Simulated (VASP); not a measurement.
# ZrSe2 in VASP: single point with PBE

Aim: the single point of ZrSe2 with PBE.

All numbers are computed with VASP 6.6.1; they aren't measurements. Logs are shortened: lines on timing, memory, paths and dates and some standing lists are left out, and cuts for length are marked.

## (1) The cell of the first run

The cell holds a slab with vacuum, 6 atoms: a = 3.798 Å, b = 3.798 Å, c = 24.288 Å, α = 90.00°, β = 90.00°, γ = 120.00°.

## (2) Single point, PBE

The input, INCAR:

```
SYSTEM = ZrSe2
ALGO = Normal
DIPOL = 0.5 0.5 0.500
EDIFF = 1E-6
ENCUT = 400
GGA = PE
GGA_COMPAT = .False.
IDIPOL = 3
ISIF = 2
ISMEAR = -1
LASPH = .True.
LCHARG = .True.
LDIPOL = .True.
LELF = .True.
LREAL = .False.
LVACPOTAV = .True.
LVHAR = .True.
LWAVE = .False.
NBANDS = 33
NELM = 120
NELMDL = -8
PREC = Accurate
SIGMA = 0.05
```

The input, KPOINTS:

```
k-points
0
Gamma
  8 8 1
  0 0 0
```

The input, POSCAR:

```
ZrSe2
1.0
    3.7979980585      0.0000000000      0.0000000000
   -1.8989990293      3.2891628023      0.0000000000
    0.0000000000      0.0000000000     24.2880000000
Se Zr
4 2
Direct
    0.6666666667      0.3333333334      0.3087944664
    0.3333333333      0.6666666666      0.4362648221
    0.6666666667      0.3333333334      0.5637351779
    0.3333333333      0.6666666666      0.6912055336
    0.0000000000      0.0000000000      0.3725296443
    0.0000000000      0.0000000000      0.6274703557
```

Potentials or basis: VASP PAW PBE potentials, release 64 (Se, Zr_sv).

On the command line:

```
$ cat potpaw_PBE.64/Se/POTCAR potpaw_PBE.64/Zr_sv/POTCAR > POTCAR
$ mpirun -np 1 vasp_std > vasp.out
```

OUTCAR:

```text
SYSTEM = ZrSe2
   EDIFF = 1E-6
   ENCUT = 400
   GGA = PE
   ISIF = 2
   ISMEAR = -1
   LASPH = .True.
   LREAL = .False.
   NELM = 120
   NELMDL = -8
   PREC = Accurate

 ion  position               nearest neighbor table
   1  0.667  0.333  0.309-   5 2.68   5 2.68   5 2.68
   2  0.333  0.667  0.436-   5 2.68   5 2.68   5 2.68
   3  0.667  0.333  0.564-   6 2.68   6 2.68   6 2.68
   4  0.333  0.667  0.691-   6 2.68   6 2.68   6 2.68
   5  0.000  0.000  0.373-   2 2.68   2 2.68   2 2.68   1 2.68   1 2.68   1 2.68
   6  0.000  0.000  0.627-   3 2.68   3 2.68   3 2.68   4 2.68   4 2.68   4 2.68

  LATTYP: Found a hexagonal cell.
 ALAT       =     3.7979980585
 C/A-ratio  =     6.3949479768

  Lattice vectors:

 A1 = (   3.7979980585,   0.0000000000,   0.0000000000)
 A2 = (  -1.8989990293,   3.2891628023,   0.0000000000)
 A3 = (   0.0000000000,   0.0000000000,  24.2880000000)

Analysis of symmetry for initial positions (statically):
=====================================================================
 Subroutine PRICEL returns:
 Original cell was already a primitive cell.

 Routine SETGRP: Setting up the symmetry group for a
 hexagonal supercell.

 Subroutine GETGRP returns: Found 12 space group operations
 (whereof 12 operations were pure point group operations)
 out of a pool of 24 trial point group operations.

The static configuration has the point symmetry D_3d.

Analysis of symmetry for dynamics (positions and initial velocities):
=====================================================================
 Subroutine PRICEL returns:
 Original cell was already a primitive cell.

 Routine SETGRP: Setting up the symmetry group for a
 hexagonal supercell.

 Subroutine GETGRP returns: Found 12 space group operations
 (whereof 12 operations were pure point group operations)
 out of a pool of 24 trial point group operations.

The dynamic configuration has the point symmetry D_3d.

 Subroutine INISYM returns: Found 12 space group operations
 (whereof 12 operations are pure point group operations),
 and found     1 'primitive' translations

----------------------------------------------------------------------------------------

                                     Primitive cell

  volume of cell :     303.4114

  direct lattice vectors                    reciprocal lattice vectors
     3.797998059  0.000000000  0.000000000     0.263296606  0.152014367  0.000000000
    -1.898999029  3.289162802  0.000000000     0.000000000  0.304028733  0.000000000
     0.000000000  0.000000000 24.288000000     0.000000000  0.000000000  0.041172596

  length of vectors
     3.797998059  3.797998059 24.288000000     0.304028733  0.304028733  0.041172596

  position of ions in fractional coordinates (direct lattice)
     0.666666667  0.333333333  0.308794466
     0.333333333  0.666666667  0.436264822
     0.666666667  0.333333333  0.563735178
     0.333333333  0.666666667  0.691205534
     0.000000000  0.000000000  0.372529644
     0.000000000  0.000000000  0.627470356

  ion indices of the primitive-cell ions
   primitive index   ion index
                 1           1
                 2           2
                 3           3
                 4           4
                 5           5
                 6           6

----------------------------------------------------------------------------------------

 KPOINTS: k-points

Automatic generation of k-mesh.
 Grid dimensions read from file:
 generate k-points for:    8    8    1

 Generating k-lattice:

  Cartesian coordinates                     Fractional coordinates (reciprocal lattice)
     0.032912076  0.019001796  0.000000000     0.125000000  0.000000000  0.000000000
     0.000000000  0.038003592  0.000000000     0.000000000  0.125000000  0.000000000
     0.000000000  0.000000000  0.041172596     0.000000000  0.000000000  1.000000000

  Length of vectors
     0.038003592  0.038003592  0.041172596

  Shift w.r.t. Gamma in fractional coordinates (k-lattice)
     0.000000000  0.000000000  0.000000000

 Subroutine IBZKPT returns following result:
 ===========================================

 Found     10 irreducible k-points:

 Following reciprocal coordinates:
            Coordinates               Weight
  0.000000  0.000000  0.000000      1.000000
  0.125000  0.000000  0.000000      6.000000
  0.250000  0.000000  0.000000      6.000000
  0.375000  0.000000  0.000000      6.000000
  0.500000  0.000000  0.000000      3.000000
  0.125000  0.125000  0.000000      6.000000
  0.250000  0.125000  0.000000     12.000000
  0.375000  0.125000  0.000000     12.000000
  0.250000  0.250000  0.000000      6.000000
  0.375000  0.250000  0.000000      6.000000
   k-points           NKPTS =     10   k-points in BZ     NKDIM =     10   number of bands    NBANDS=     33
   number of dos      NEDOS =    301   number of ions     NIONS =      6
   total plane-waves  NPLWV = 125440
   dimension x,y,z NGX =    28 NGY =   28 NGZ =  160
   dimension x,y,z NGXF=    56 NGYF=   56 NGZF=  320
   ions per type =               4   2
   NGX,Y,Z   is equivalent  to a cutoff of  12.26, 12.26, 10.95 a.u.
   NGXF,Y,Z  is equivalent  to a cutoff of  24.51, 24.51, 21.90 a.u.
 SYSTEM =  ZrSe2
   PREC   = accura    normal or accurate (medium, high low for compatibility)
   ISTART =      0    job   : 0-new  1-cont  2-samecut
   ICHARG =      2    charge: 1-file 2-atom 10-const
   ISPIN  =      1    spin polarized calculation?
   LNONCOLLINEAR =      F non collinear calculations
   LSORBIT =      F    spin-orbit coupling
   LASPH  =      T    aspherical Exc in radial PAW
   ENCUT  =  400.0 eV  29.40 Ry    5.42 a.u.   6.19  6.19 39.61*2*pi/ulx,y,z
   NELM   =    120;   NELMIN=  2; NELMDL= -8     # of ELM steps
   EDIFF  = 0.1E-05   stopping-criterion for ELM
   LREAL  =      F    real-space projection
   EDIFFG = 0.1E-04   stopping-criterion for IOM
   NSW    =      0    number of steps for IOM
   IBRION =     -1    ionic relax: 0-MD 1-quasi-New 2-CG
   NFREE  =      0    steps in history (QN), initial steepest desc. (CG)
   ISIF   =      2    stress and relaxation
   ISYM   =      2    0-nonsym 1-usesym 2-fastsym
   POTIM  = 0.5000    time-step for ionic-motion
   TEBEG  =    0.0;   TEEND  =   0.0 temperature during run
   PSTRESS=    0.0 pullay stress
   NELECT =      48.0000    total number of electrons
   NUPDOWN=      -1.0000    fix difference up-down
   EMIN   =  10.00;   EMAX   =-10.00  energy-range for DOS
   EFERMI =   0.00;   METHOD = LEGACY
   ISMEAR =    -1;   SIGMA  =   0.05  broadening in eV -4-tet -1-fermi 0-gaus
   EFERMI_NEDOS =   21; number of points for ismear=-14 and -15
   IALGO  =     38    algorithm
   IMIX   =      4    mixing-type and parameters
     AMIX     =   0.40;   BMIX     =  1.00
     AMIX_MAG =   1.60;   BMIX_MAG =  1.00
  volume/ion in A,a.u.               =      50.57       341.25
  Fermi-wavevector in a.u.,A,eV,Ry     =   0.885410  1.673183 10.666309  0.783952
  Thomas-Fermi vector in A             =   2.006440
   LORBIT       =      0    0 simple, 1 ext, 2 COOP (PROOUT), +10 PAW based schemes
   GGA     = PE    functional components
   LHFCALC =     F    Hartree Fock is set to
   AEXX    =    0.0000 exact exchange contribution
   IVDW    =     0    specifies the selected vdW correction
   LEPSILON=     F    determine dielectric tensor
   LRPA    =     F    only Hartree local field effects (RPA)
 non-spin polarized calculation
  energy-cutoff  :      400.00
  volume of cell :      303.41
 maximum number of plane-waves:      5548
 NGX is ok and might be reduce to    28

 dipolmoment           0.000000      0.000000     -0.000000 electrons x Angstroem

 number of electron      48.0000002 magnetization

 dipolmoment           0.000000      0.000000      0.000000 electrons x Angstroem

 Free energy of the ion-electron system (eV)
  ---------------------------------------------------
  ext. energy  EPLUGINS =         0.00000000
  ---------------------------------------------------
  free energy    TOTEN  =       -39.14309578 eV

  energy without entropy =      -39.14271260  energy(sigma->0) =      -39.14290419

 E-fermi :  -0.3977     XC(G=0):  -5.2145

 val. band max:       -0.6406702379   @ k =   0.0000   0.0000   0.0000
 cond. band min:      -0.1246478805   @ k =   0.5000   0.0000   0.0000
 fundamental gap:      0.5160223574
 Fermi energy:        -0.3976992933

 k-point     1 :       0.0000    0.0000    0.0000
  band No.  band energies     occupation
      1     -50.0438      2.00000
      2     -50.0438      2.00000
      3     -28.0957      2.00000
      4     -28.0955      2.00000
      5     -27.9832      2.00000
      6     -27.9832      2.00000
[... 25 lines left out ...]
     32       3.8876      0.00000
     33       4.0433      0.00000

 k-point     2 :       0.1250    0.0000    0.0000
  band No.  band energies     occupation
      1     -50.0421      2.00000
      2     -50.0420      2.00000
      3     -28.0894      2.00000
      4     -28.0892      2.00000
      5     -28.0104      2.00000
      6     -28.0104      2.00000
[... 25 lines left out ...]
     32       3.2950      0.00000
     33       3.7607      0.00000
[... 250 lines left out ...]
     32       3.4362      0.00000
     33       4.4142      0.00000

 k-point    10 :       0.3750    0.2500    0.0000
  band No.  band energies     occupation
      1     -50.0305      2.00000
      2     -50.0305      2.00000
      3     -28.1317      2.00000
      4     -28.1316      2.00000
      5     -28.0811      2.00000
      6     -28.0810      2.00000
[... 25 lines left out ...]
     32       3.6984      0.00000
     33       4.0172      0.00000

------------------------ aborting loop because EDIFF is reached ----------------------------------------

  FORCE on cell =-STRESS in cart. coord.  units (eV):
  Direction    XX          YY          ZZ          XY          YZ          ZX
  --------------------------------------------------------------------------------------
  -------------------------------------------------------------------------------------
  Total        1.3356566      1.3356566      2.5750370     -0.0000000      0.0000000     -0.0000000
  in kB        7.0529944      7.0529944     13.5975977     -0.0000000      0.0000000     -0.0000000
  external PRESSURE =       9.2345288 kB  Pullay stress =       0.0000000 kB

 VOLUME and BASIS-vectors are now :
 -----------------------------------------------------------------------------
  energy-cutoff  :      400.00
  volume of cell :      303.41
      direct lattice vectors                 reciprocal lattice vectors
     3.797998059  0.000000000  0.000000000     0.263296606  0.152014367  0.000000000
    -1.898999029  3.289162802  0.000000000     0.000000000  0.304028733  0.000000000
     0.000000000  0.000000000 24.288000000     0.000000000  0.000000000  0.041172596

 POSITION                                       TOTAL-FORCE (eV/Angst)
 -----------------------------------------------------------------------------------
      1.89900      1.09639      7.50000         0.000000     -0.000000     -0.367511
     -0.00000      2.19278     10.59600        -0.000000     -0.000000      0.294693
      1.89900      1.09639     13.69200        -0.000000     -0.000000     -0.294693
     -0.00000      2.19278     16.78800        -0.000000     -0.000000      0.367511
      0.00000      0.00000      9.04800         0.000000      0.000000     -0.025390
      0.00000      0.00000     15.24000         0.000000      0.000000      0.025390
 -----------------------------------------------------------------------------------
    total drift:                                0.000000      0.000000      0.000000

  FREE ENERGIE OF THE ION-ELECTRON SYSTEM (eV)
  ---------------------------------------------------
  free  energy   TOTEN  =       -39.1430957778 eV

  energy  without entropy=      -39.1427126027  energy(sigma->0) =      -39.14290419

 vacuum level on the upper side and lower side of the slab         4.996         4.996
```

It took 3.1 min on 1 thread of Intel Xeon 8481C, shared host; peak memory 0.36 GiB.

Results:

| Item | Value |
| --- | --- |
| Free energy | -39.1431 eV |
| Largest force | 0.368 eV/Å |
| Band gap on the k mesh | 0.52 eV (least direct gap 1.11 eV) |

Forces on the atoms (eV/Å):
```
Se   0.000  0.000 -0.368
Se   0.000  0.000  0.295
Se   0.000  0.000 -0.295
Se   0.000  0.000  0.368
Zr   0.000  0.000 -0.025
Zr   0.000  0.000  0.025
```

Levels at points of the mesh, in eV from the valence-band top:
| k point | band 22 | band 23 | band 24 | band 25 | band 26 | band 27 |
| --- | --- | --- | --- | --- | --- | --- |
| (0.00, 0.00, 0.00) | -0.08 | 0.00 | 0.00 | 1.11 | 1.11 | 1.12 |
| (0.50, 0.00, 0.00) | -1.19 | -1.18 | -1.04 | 0.52 | 0.62 | 2.59 |

Caveat: semilocal functionals underestimate gaps, and a narrow one can read as zero.
